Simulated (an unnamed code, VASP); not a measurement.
Pd in VASP and in the unnamed code

INCAR

```
SYSTEM = Pd
PREC = Accurate
ENCUT = 600
EDIFF = 1E-6
ISMEAR = 0
SIGMA = 0.1
LREAL = .False.
LASPH = .True.
NELM = 80
ALGO = Fast
ISIF = 3
LWAVE = .False.
LCHARG = .False.
GGA = PE
IBRION = 2
NSW = 100
EDIFFG = -0.01
```

KPOINTS

```
regular mesh
0
Gamma
  28 28 28
  0 0 0
```

The input POSCAR:

```
Pd
1.0
   -1.4003144870      1.4003144870      1.9514627836
    1.4003144870     -1.4003144870      1.9514627836
    1.4003144870      1.4003144870     -1.9514627836
Pd
1
Direct
    0.5000000000      0.5000000000      0.0000000000
```

Input for the unnamed code:

```yaml
crystal:
  lattice:
    - [-1.400314487, 1.400314487, 1.9514627836]
    - [1.400314487, -1.400314487, 1.9514627836]
    - [1.400314487, 1.400314487, -1.9514627836]
  atoms:
    - { symbol: Pd, position: [0.5, 0.5, 0.0] }
basis:
  ecutwfc: 420
kpoints:
  mp_grid: { grid: [28, 28, 28] }
hamiltonian:
  xc: pbe
scf:
  occupations: { method: gaussian, width: 0.1 }
output:
  forces: true
  stress: true
  eigenvalues: true
relax:
  adjacent_minimum: "off"
  f_tol: 0.01
  max_steps: 80
  cell: { stress_tol: 0.05 }
```

Alike in both runs: task relaxation of cell and atoms; functional PBE; k mesh 28 × 28 × 28; occupations gaussian, width 0.1 eV; no spin polarisation.

|  | VASP | unnamed code |
| --- | --- | --- |
| version | VASP 6.6.1 | unnamed code |
| potentials or method | VASP PAW PBE potentials, release 64 (Pd) | scalar-relativistic, plane waves, PAW |
| plane-wave cutoff (eV) | 600 | 420 |
| valence electrons in the cell | 10 | 18 |

The unnamed code gave:

| Quantity | Value |
| --- | --- |
| gap on the k mesh at the Fermi level, each at its own relaxed structure (eV) | none |
| relaxed volume (Å³/atom) | 15.33 |
| relaxed length of the cell vector where the two differ most in proportion (Å) | 2.788 |

**Question.** Estimate VASP's values.

**Answer.** gap on the k mesh at the Fermi level, each at its own relaxed structure (eV): none; relaxed volume (Å³/atom): 15.29; relaxed length of the cell vector where the two differ most in proportion (Å): 2.786.

A gap of «none» marks a metal or a gap that the smearing closes. VASP's potentials hold 10 valence electrons a cell and the unnamed code's 18, so a difference there can come from the potentials and not from the codes.
